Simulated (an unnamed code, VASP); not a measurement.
# MgCd2O3: VASP beside the unnamed code

The input INCAR:

```
SYSTEM = MgCd2O3
ALGO = Normal
EDIFF = 1E-6
ENCUT = 840
GGA = PE
GGA_COMPAT = .FALSE.
ISIF = 2
ISMEAR = 0
LASPH = .TRUE.
LCHARG = .FALSE.
LREAL = .FALSE.
LWAVE = .FALSE.
NBANDS = 80
NELM = 120
PREC = Accurate
SIGMA = 0.1
```

KPOINTS

```
k-points
0
G
  4 4 2
  0 0 0
```

The input POSCAR:

```
MgCd2O3
1.0
    3.2381692209      0.0000000000      0.0000000000
    0.0000000001      5.6086736142      0.0000000000
    0.0000000000      0.0000000000      8.0911212327
Mg Cd O
2 4 6
Direct
    0.0000000000      0.0000000000      0.0000000000
    0.5000000000      0.5000000000      1.0000000000
    0.5000000000      0.1666666667      0.3232322815
    1.0000000000      0.6666666667      0.3232322815
    0.0000000000      0.3333333333      0.6767677185
    0.5000000000      0.8333333333      0.6767677185
    0.5000000000      0.1666666667      0.8586371444
    1.0000000000      0.6666666667      0.8586371444
    0.0000000000      0.3333333333      0.1413628556
    0.5000000000      0.8333333333      0.1413628556
    0.0000000000      0.0000000000      0.5000000000
    0.5000000000      0.5000000000      0.5000000000
```

Input for the unnamed code:

```yaml
crystal:
  lattice:
    - [3.2381692209, 0.0, 0.0]
    - [1.0e-10, 5.6086736142, 0.0]
    - [0.0, 0.0, 8.0911212327]
  atoms:
    - { symbol: Mg, position: [0.0, 0.0, 0.0] }
    - { symbol: Mg, position: [0.5, 0.5, 1.0] }
    - { symbol: Cd, position: [0.5, 0.1666666667, 0.3232322815] }
    - { symbol: Cd, position: [1.0, 0.6666666667, 0.3232322815] }
    - { symbol: Cd, position: [0.0, 0.3333333333, 0.6767677185] }
    - { symbol: Cd, position: [0.5, 0.8333333333, 0.6767677185] }
    - { symbol: O, position: [0.5, 0.1666666667, 0.8586371444] }
    - { symbol: O, position: [1.0, 0.6666666667, 0.8586371444] }
    - { symbol: O, position: [0.0, 0.3333333333, 0.1413628556] }
    - { symbol: O, position: [0.5, 0.8333333333, 0.1413628556] }
    - { symbol: O, position: [0.0, 0.0, 0.5] }
    - { symbol: O, position: [0.5, 0.5, 0.5] }
basis:
  ecutwfc: 420
kpoints:
  mp_grid: { grid: [4, 4, 2] }
hamiltonian:
  xc: pbe
scf:
  occupations: { method: gaussian, width: 0.1 }
  lower_state_search: "off"
output:
  forces: true
  stress: true
  eigenvalues: true
```

Alike in both runs: task single point; functional PBE; k mesh 4 × 4 × 2; occupations gaussian, width 0.1 eV; no spin polarisation.

|  | VASP | unnamed code |
| --- | --- | --- |
| version | VASP 6.6.1 | unnamed code |
| potentials or method | VASP PAW PBE potentials, release 64 (Mg_sv, Cd_sv_GW, O) | scalar-relativistic, plane waves, PAW |
| plane-wave cutoff (eV) | 840 | 420 |
| valence electrons in the cell | 136 | 136 |

|  | VASP | unnamed code | unnamed code less VASP |
| --- | --- | --- | --- |
| gap on the k mesh at the Fermi level (eV) | 0.60 | 0.60 | +0.002 |
| least direct gap on the mesh (eV) | 0.60 | 0.60 | +0.002 |
| pressure (GPa) | -0.2 | 0.0 | +0.18 |
| traceless stress, the component that is largest in VASP (GPa) | 0.15 | 0.14 | -0.007 |
| rms of the force components (eV/Å) | 0.005 | 0.002 | -0.0028 |

Atom by atom the forces differ by 0.004 eV/Å (rms over components). With one functional, cell and mesh, what is left measures potentials, basis and numerics.

The k mesh is coarse, so the values compare programs but aren't converged.

Run times:

|  | VASP | unnamed code |
| --- | --- | --- |
| wall time | not given | 21 s |
| run on | 1 core | 1 thread |
| processor | Intel Xeon 6975P-C (Granite Rapids) | Intel Xeon at 2.5 GHz (Skylake/Cascade Lake) |
| launch command | `mpirun -np 1 vasp_std > vasp.out` | `dft run input.yaml --threads 1 --pin off --max-ram 2560MiB --backend cpu --events-out ev --progress --plain --runs-dir out` |

Each run was timed once on a shared host, so it is rough. A time includes anything else that the run computed. The unnamed code was a development build.
